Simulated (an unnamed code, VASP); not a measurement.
**CsI: VASP beside the unnamed code**

```
Cs I
1.0
     4.50498    0.00000    0.00000
     0.00000    4.50498    0.00000
     0.00000    0.00000    4.50498
Cs I
1 1
Cartesian
  0.0000 0.0000 0.0000
  2.2525 2.2525 2.2525
```

Alike in both runs: task single point; functional BLYP; k mesh 6 × 6 × 6; occupations fermi-dirac, width 0.05 eV; no spin polarisation.

```csv
,VASP,unnamed code
version,VASP 6.6.1,unnamed code
potentials or method,"VASP PAW PBE potentials, release 64 (Cs_sv, I)",unnamed-code PAW
plane-wave cutoff (eV),500,420
valence electrons in the cell,16,26
```

|  | VASP | unnamed code | unnamed code less VASP |
| --- | --- | --- | --- |
| gap on the k mesh at the Fermi level (eV) | 4.12 | 4.11 | -0.009 |
| least direct gap on the mesh (eV) | 4.20 | 4.19 | -0.012 |
| pressure (GPa) | 2.8 | 2.7 | -0.09 |

VASP's potentials were made for PBE, not for BLYP. With one functional, cell and mesh, what is left measures potentials, basis and numerics. VASP's potentials hold 16 valence electrons a cell and the unnamed code's 26, so a difference there can come from the potentials and not from the codes.

Spin-orbit coupling is off throughout.

How long it took:

- unnamed code: 1.3 s of wall time on 2 threads of an Arm Neoverse V2, started by `dft run input.yaml --threads 2 --pin off --max-ram 5120MiB --backend cpu --events-out ev --progress --plain --runs-dir out`.

Each time is that of a single run on a host shared with other jobs, which can slow it. A time includes anything else that the run computed. The unnamed code was a development build. These times show the scale of the cost.
